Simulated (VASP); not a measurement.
# AlN in VASP: single point with r2SCAN

Aim: the single point of AlN with r2SCAN.

All numbers are computed with VASP 6.6.1; they aren't measurements. Logs are shortened: lines on timing, memory, paths and dates and some standing lists are left out, and cuts for length are marked.

## Step 1: The cell of the first run

The cell holds a slab with vacuum, 2 atoms: a = 3.160 Å, b = 3.160 Å, c = 28.000 Å, α = 90.00°, β = 90.00°, γ = 120.00°.

## Step 2: Single point, r2SCAN

The input, POSCAR:

```
AlN
1.0
    3.1600000000      0.0000000000      0.0000000000
   -1.5800000000      2.7366402759      0.0000000000
    0.0000000000      0.0000000000     28.0000000000
Al N
1 1
Direct
    0.3333333333      0.6666666667      0.5000000000
    0.6666666667      0.3333333333      0.5000000000
```

The input, INCAR.step1:

```
SYSTEM = AlN
  ALGO = Normal
  DIPOL = 0.5 0.5 0.500
  EDIFF = 1E-5
  ENCUT = 580
  GGA = PE
  GGA_COMPAT = .FALSE.
  IDIPOL = 3
  ISMEAR = 0
  LASPH = .TRUE.
  LCHARG = .FALSE.
  LDIPOL = .TRUE.
  LREAL = .FALSE.
  LWAVE = .TRUE.
  NBANDS = 11
  NELM = 120
  NELMDL = -8
  PREC = Accurate
  SIGMA = 0.02
```

The input, INCAR.step2:

```
SYSTEM = AlN
  ALGO = Normal
  DIPOL = 0.5 0.5 0.500
  EDIFF = 1E-6
  ENCUT = 580
  GGA_COMPAT = .FALSE.
  IDIPOL = 3
  ISIF = 2
  ISMEAR = 0
  ISTART = 1
  LASPH = .TRUE.
  LCHARG = .TRUE.
  LDIPOL = .TRUE.
  LELF = .TRUE.
  LMIXTAU = .TRUE.
  LREAL = .FALSE.
  LVACPOTAV = .TRUE.
  LVHAR = .TRUE.
  LWAVE = .FALSE.
  METAGGA = R2SCAN
  NBANDS = 11
  NELM = 120
  PREC = Accurate
  SIGMA = 0.02
```

The input, KPOINTS:

```
k-points
0
G
  9 9 1
  0 0 0
```

Potentials or basis: VASP PAW PBE potentials, release 64 (Al, N).

Command:

```console
cat potpaw_PBE.64/Al/POTCAR potpaw_PBE.64/N/POTCAR > POTCAR
cp INCAR.step1 INCAR
mpirun -np 1 vasp_std > vasp.out
cp INCAR.step2 INCAR
mpirun -np 1 vasp_std > vasp.out
```

OUTCAR:

```text
SYSTEM = AlN
   EDIFF = 1E-6
   ENCUT = 580
   ISIF = 2
   ISMEAR = 0
   ISTART = 1
   LASPH = .TRUE.
   LREAL = .FALSE.
   METAGGA = R2SCAN
   NELM = 120
   PREC = Accurate

 ion  position               nearest neighbor table
   1  0.333  0.667  0.500-   2 1.82   2 1.82   2 1.82
   2  0.667  0.333  0.500-   1 1.82   1 1.82   1 1.82

  LATTYP: Found a hexagonal cell.
 ALAT       =     3.1600000000
 C/A-ratio  =     8.8607594937

  Lattice vectors:

 A1 = (   3.1600000000,   0.0000000000,   0.0000000000)
 A2 = (  -1.5800000000,   2.7366402759,   0.0000000000)
 A3 = (   0.0000000000,   0.0000000000,  28.0000000000)

Analysis of symmetry for initial positions (statically):
=====================================================================
 Subroutine PRICEL returns:
 Original cell was already a primitive cell.

 Routine SETGRP: Setting up the symmetry group for a
 hexagonal supercell.

 Subroutine GETGRP returns: Found 12 space group operations
 (whereof 12 operations were pure point group operations)
 out of a pool of 24 trial point group operations.

The static configuration has the point symmetry D_3h.

Analysis of symmetry for dynamics (positions and initial velocities):
=====================================================================
 Subroutine PRICEL returns:
 Original cell was already a primitive cell.

 Routine SETGRP: Setting up the symmetry group for a
 hexagonal supercell.

 Subroutine GETGRP returns: Found 12 space group operations
 (whereof 12 operations were pure point group operations)
 out of a pool of 24 trial point group operations.

The dynamic configuration has the point symmetry D_3h.

 Subroutine INISYM returns: Found 12 space group operations
 (whereof 12 operations are pure point group operations),
 and found     1 'primitive' translations

----------------------------------------------------------------------------------------

                                     Primitive cell

  volume of cell :     242.1379

  direct lattice vectors                    reciprocal lattice vectors
     3.160000000  0.000000000  0.000000000     0.316455696  0.182705781  0.000000000
    -1.580000000  2.736640276  0.000000000     0.000000000  0.365411563  0.000000000
     0.000000000  0.000000000 28.000000000     0.000000000  0.000000000  0.035714286

  length of vectors
     3.160000000  3.160000000 28.000000000     0.365411563  0.365411563  0.035714286

  position of ions in fractional coordinates (direct lattice)
     0.333333333  0.666666667  0.500000000
     0.666666667  0.333333333  0.500000000

  ion indices of the primitive-cell ions
   primitive index   ion index
                 1           1
                 2           2

----------------------------------------------------------------------------------------

 KPOINTS: k-points

Automatic generation of k-mesh.
 Grid dimensions read from file:
 generate k-points for:    9    9    1

 Generating k-lattice:

  Cartesian coordinates                     Fractional coordinates (reciprocal lattice)
     0.035161744  0.020300642  0.000000000     0.111111111  0.000000000  0.000000000
     0.000000000  0.040601285  0.000000000     0.000000000  0.111111111  0.000000000
     0.000000000  0.000000000  0.035714286     0.000000000  0.000000000  1.000000000

  Length of vectors
     0.040601285  0.040601285  0.035714286

  Shift w.r.t. Gamma in fractional coordinates (k-lattice)
     0.000000000  0.000000000  0.000000000

 Subroutine IBZKPT returns following result:
 ===========================================

 Found     12 irreducible k-points:

 Following reciprocal coordinates:
            Coordinates               Weight
  0.000000  0.000000  0.000000      1.000000
  0.111111  0.000000  0.000000      6.000000
  0.222222 -0.000000  0.000000      6.000000
  0.333333  0.000000  0.000000      6.000000
  0.444444 -0.000000  0.000000      6.000000
  0.111111  0.111111  0.000000      6.000000
  0.222222  0.111111  0.000000     12.000000
  0.333333  0.111111  0.000000     12.000000
  0.444444  0.111111  0.000000      6.000000
  0.222222  0.222222  0.000000      6.000000
  0.333333  0.222222  0.000000     12.000000
  0.333333  0.333333  0.000000      2.000000
   k-points           NKPTS =     12   k-points in BZ     NKDIM =     12   number of bands    NBANDS=     11
   number of dos      NEDOS =    301   number of ions     NIONS =      2
   total plane-waves  NPLWV = 175616
   dimension x,y,z NGX =    28 NGY =   28 NGZ =  224
   dimension x,y,z NGXF=    56 NGYF=   56 NGZF=  448
   ions per type =               1   1
   NGX,Y,Z   is equivalent  to a cutoff of  14.73, 14.73, 13.30 a.u.
   NGXF,Y,Z  is equivalent  to a cutoff of  29.46, 29.46, 26.60 a.u.
 SYSTEM =  AlN
   PREC   = accura    normal or accurate (medium, high low for compatibility)
   ISTART =      1    job   : 0-new  1-cont  2-samecut
   ICHARG =      0    charge: 1-file 2-atom 10-const
   ISPIN  =      1    spin polarized calculation?
   LNONCOLLINEAR =      F non collinear calculations
   LSORBIT =      F    spin-orbit coupling
   LASPH  =      T    aspherical Exc in radial PAW
   ENCUT  =  580.0 eV  42.63 Ry    6.53 a.u.   6.21  6.21 54.98*2*pi/ulx,y,z
   NELM   =    120;   NELMIN=  2; NELMDL=  0     # of ELM steps
   EDIFF  = 0.1E-05   stopping-criterion for ELM
   LREAL  =      F    real-space projection
   EDIFFG = 0.1E-04   stopping-criterion for IOM
   NSW    =      0    number of steps for IOM
   IBRION =     -1    ionic relax: 0-MD 1-quasi-New 2-CG
   NFREE  =      0    steps in history (QN), initial steepest desc. (CG)
   ISIF   =      2    stress and relaxation
   ISYM   =      2    0-nonsym 1-usesym 2-fastsym
   POTIM  = 0.5000    time-step for ionic-motion
   TEBEG  =    0.0;   TEEND  =   0.0 temperature during run
   PSTRESS=    0.0 pullay stress
   NELECT =       8.0000    total number of electrons
   NUPDOWN=      -1.0000    fix difference up-down
   EMIN   =  10.00;   EMAX   =-10.00  energy-range for DOS
   EFERMI =   0.00;   METHOD = LEGACY
   ISMEAR =     0;   SIGMA  =   0.02  broadening in eV -4-tet -1-fermi 0-gaus
   EFERMI_NEDOS =   21; number of points for ismear=-14 and -15
   IALGO  =     38    algorithm
   IMIX   =      4    mixing-type and parameters
     AMIX     =   0.40;   BMIX     =  1.00
     AMIX_MAG =   1.60;   BMIX_MAG =  1.00
  volume/ion in A,a.u.               =     121.07       817.01
  Fermi-wavevector in a.u.,A,eV,Ry     =   0.525312  0.992695  3.754563  0.275953
  Thomas-Fermi vector in A             =   1.545477
   LORBIT       =      0    0 simple, 1 ext, 2 COOP (PROOUT), +10 PAW based schemes
   METAGGA = R2SCAN    functional components
   LHFCALC =     F    Hartree Fock is set to
   AEXX    =    0.0000 exact exchange contribution
   IVDW    =     0    specifies the selected vdW correction
   LEPSILON=     F    determine dielectric tensor
   LRPA    =     F    only Hartree local field effects (RPA)
 non-spin polarized calculation
 Gauss-broadening in eV      SIGMA  =   0.02
  energy-cutoff  :      580.00
  volume of cell :      242.14
 maximum number of plane-waves:      7729
 NGX is ok and might be reduce to    28
   NGX = 13   NGY = 13   NGZ =109

 number of electron       8.0000001 magnetization

 dipolmoment           0.000000      0.000000      0.000000 electrons x Angstroem

 Free energy of the ion-electron system (eV)
  ---------------------------------------------------
  ext. energy  EPLUGINS =         0.00000000
  ---------------------------------------------------
  free energy    TOTEN  =       -17.99797343 eV

  energy without entropy =      -17.99797343  energy(sigma->0) =      -17.99797343

 E-fermi :  -4.4286     XC(G=0):  -1.4483

 val. band max:       -4.5554258283   @ k =   0.3333   0.3333   0.0000
 cond. band min:      -1.2459488969   @ k =   0.0000   0.0000   0.0000
 fundamental gap:      3.3094769315
 Fermi energy:        -4.4285708464

 k-point     1 :       0.0000    0.0000    0.0000
  band No.  band energies     occupation
      1     -18.9238      2.00000
      2      -6.7838      2.00000
      3      -5.3117      2.00000
      4      -5.3117      2.00000
      5      -1.2459      0.00000
      6       0.8206      0.00000
      7       1.0340      0.00000
      8       1.4360      0.00000
      9       1.4605      0.00000
     10       2.3040      0.00000
     11       2.4014      0.00000

 k-point     2 :       0.1111    0.0000    0.0000
  band No.  band energies     occupation
      1     -18.7977      2.00000
      2      -6.6154      2.00000
      3      -5.9445      2.00000
      4      -5.4089      2.00000
      5      -0.8024      0.00000
      6       1.0230      0.00000
      7       1.2857      0.00000
      8       1.6630      0.00000
      9       1.7323      0.00000
     10       2.5917      0.00000
     11       2.6056      0.00000

 k-point     3 :       0.2222   -0.0000    0.0000
  band No.  band energies     occupation
      1     -18.4540      2.00000
      2      -7.2379      2.00000
      3      -6.1411      2.00000
      4      -5.6408      2.00000
      5       0.1346      0.00000
      6       1.5244      0.00000
      7       2.0331      0.00000
      8       2.3294      0.00000
      9       2.4991      0.00000
     10       3.1685      0.00000
     11       3.3682      0.00000
[... 99 lines left out ...]
 k-point    11 :       0.3333    0.2222    0.0000
  band No.  band energies     occupation
      1     -17.5349      2.00000
      2      -8.8329      2.00000
      3      -7.3341      2.00000
      4      -4.7113      2.00000
      5       1.7480      0.00000
      6       3.3551      0.00000
      7       4.7551      0.00000
      8       4.9531      0.00000
      9       5.7448      0.00000
     10       5.8831      0.00000
     11       6.1401      0.00000

 k-point    12 :       0.3333    0.3333    0.0000
  band No.  band energies     occupation
      1     -17.4436      2.00000
      2      -8.3884      2.00000
      3      -8.1577      2.00000
      4      -4.5554      2.00000
      5       1.9679      0.00000
      6       4.0787      0.00000
      7       4.2702      0.00000
      8       5.1917      0.00000
      9       6.6136      0.00000
     10       7.4580      0.00000
     11       7.6770      0.00000

------------------------ aborting loop because EDIFF is reached ----------------------------------------

 vacuum level on the upper side and lower side of the slab       (xc-potential included)        -0.043        -0.043

  FORCE on cell =-STRESS in cart. coord.  units (eV):
  Direction    XX          YY          ZZ          XY          YZ          ZX
  --------------------------------------------------------------------------------------
  -------------------------------------------------------------------------------------
  Total       -1.9809355     -1.9809355     -0.0065104      0.0000000      0.0000000      0.0000000
  in kB      -13.1074461    -13.1074461     -0.0430781      0.0000000      0.0000000      0.0000000
  external PRESSURE =      -8.7526568 kB  Pullay stress =       0.0000000 kB

 VOLUME and BASIS-vectors are now :
 -----------------------------------------------------------------------------
  energy-cutoff  :      580.00
  volume of cell :      242.14
      direct lattice vectors                 reciprocal lattice vectors
     3.160000000  0.000000000  0.000000000     0.316455696  0.182705781  0.000000000
    -1.580000000  2.736640276  0.000000000     0.000000000  0.365411563  0.000000000
     0.000000000  0.000000000 28.000000000     0.000000000  0.000000000  0.035714286

 POSITION                                       TOTAL-FORCE (eV/Angst)
 -----------------------------------------------------------------------------------
     -0.00000      1.82443     14.00000        -0.000000     -0.000000      0.000000
      1.58000      0.91221     14.00000         0.000000      0.000000      0.000000
 -----------------------------------------------------------------------------------
    total drift:                                0.000000     -0.000000      0.000000

  FREE ENERGIE OF THE ION-ELECTRON SYSTEM (eV)
  ---------------------------------------------------
  free  energy   TOTEN  =       -17.9979734337 eV

  energy  without entropy=      -17.9979734337  energy(sigma->0) =      -17.99797343

 vacuum level on the upper side and lower side of the slab         0.986         0.986
```

Wall time 3 min (1 thread of Intel Xeon 6975P-C (Granite Rapids), shared host); peak memory 0.46 GiB.

What came out:

```yaml
Free_energy: -17.9980 eV
Band_gap_on_the_k_mesh: 3.31 eV (least direct gap 4.07 eV)
Ionisation_potential_of_the_upper_face: 5.54 eV
```

Caveat: the PAW data sets were made with another functional, which shifts forces and pressure a little.
